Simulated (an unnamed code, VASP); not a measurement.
# One calculation of Ta, two programs

Contents of POSCAR:

```
Ta
1.0
   -1.6512800000      1.6512800000      1.8989720000
    1.6512800000     -1.6512800000      1.8989720000
    1.6512800000      1.6512800000     -1.8989720000
Ta
1
Direct
    0.0000000000      0.0000000000      0.0000000000
```

Contents of INCAR.step1:

```
SYSTEM = Ta
PREC     = Accurate       ! precision mode
ENCUT    = 520            ! plane-wave cutoff, eV
ISMEAR   = 0              ! smearing method
SIGMA    = 0.15           ! smearing width, eV
LREAL    = .False.        ! projectors in reciprocal space
LASPH    = .True.         ! aspherical terms in the spheres
NELM     = 100            ! most SCF steps
NBANDS   = 12             ! bands
GGA      = PE             ! functional
ALGO     = Normal         ! electronic algorithm
EDIFF    = 1E-4           ! SCF threshold, eV
LWAVE    = .True.         ! write WAVECAR
LCHARG   = .False.        ! write CHGCAR
```

The input INCAR.step2:

```
SYSTEM = Ta
PREC     = Accurate       ! precision mode
ENCUT    = 520            ! plane-wave cutoff, eV
EDIFF    = 1E-6           ! SCF threshold, eV
ISMEAR   = 0              ! smearing method
SIGMA    = 0.15           ! smearing width, eV
LREAL    = .False.        ! projectors in reciprocal space
LASPH    = .True.         ! aspherical terms in the spheres
NELM     = 100            ! most SCF steps
ALGO     = Normal         ! electronic algorithm
ISIF     = 2              ! what is computed and relaxed
LWAVE    = .False.        ! write WAVECAR
LCHARG   = .False.        ! write CHGCAR
METAGGA  = R2SCAN         ! meta-GGA
LMIXTAU  = .True.       
NBANDS   = 12             ! bands
ISTART   = 1
```

The input KPOINTS:

```
regular mesh
0
Gamma
  20 20 20
  0 0 0
```

Input for the unnamed code:

```yaml
crystal:
  lattice:
    - [-1.65128, 1.65128, 1.898972]
    - [1.65128, -1.65128, 1.898972]
    - [1.65128, 1.65128, -1.898972]
  atoms:
    - { symbol: Ta, position: [0.0, 0.0, 0.0] }
basis:
  ecutwfc: 500
kpoints:
  mp_grid: { grid: [20, 20, 20] }
hamiltonian:
  xc: r2scan
scf:
  occupations: { method: gaussian, width: 0.15 }
output:
  forces: true
  stress: true
  eigenvalues: true
```

Change from the starting cell: strain +0.1500 x Voigt [0, 0, 1, 0, 0, 0], atoms carried along.

Alike in both runs: task single point; functional r2SCAN; k mesh 20 × 20 × 20; occupations gaussian, width 0.15 eV; no spin polarisation.

|  | VASP | unnamed code |
| --- | --- | --- |
| version | VASP 6.6.1 | unnamed code |
| potentials or method | VASP PAW PBE potentials, release 64 (Ta_pv) | scalar-relativistic, plane waves, PAW |
| plane-wave cutoff (eV) | 520 | 500 |
| valence electrons in the cell | 11 | 13 |

The unnamed code gave:

| Property | Result |
| --- | --- |
| gap on the k mesh at the Fermi level (eV) | none |
| pressure (GPa) | -20.3 |
| traceless stress, the component that is largest in VASP (GPa) | -5.01 |

Task: Which values does VASP return?

Result: gap on the k mesh at the Fermi level (eV): none; pressure (GPa): -20.0; traceless stress, the component that is largest in VASP (GPa): -4.99.

VASP's potentials were made for PBE, not for r2SCAN. A gap of «none» marks a metal or a gap that the smearing closes. VASP's potentials hold 11 valence electrons a cell and the unnamed code's 13, so a difference there can come from the potentials and not from the codes.

Neither program's run includes spin-orbit coupling.
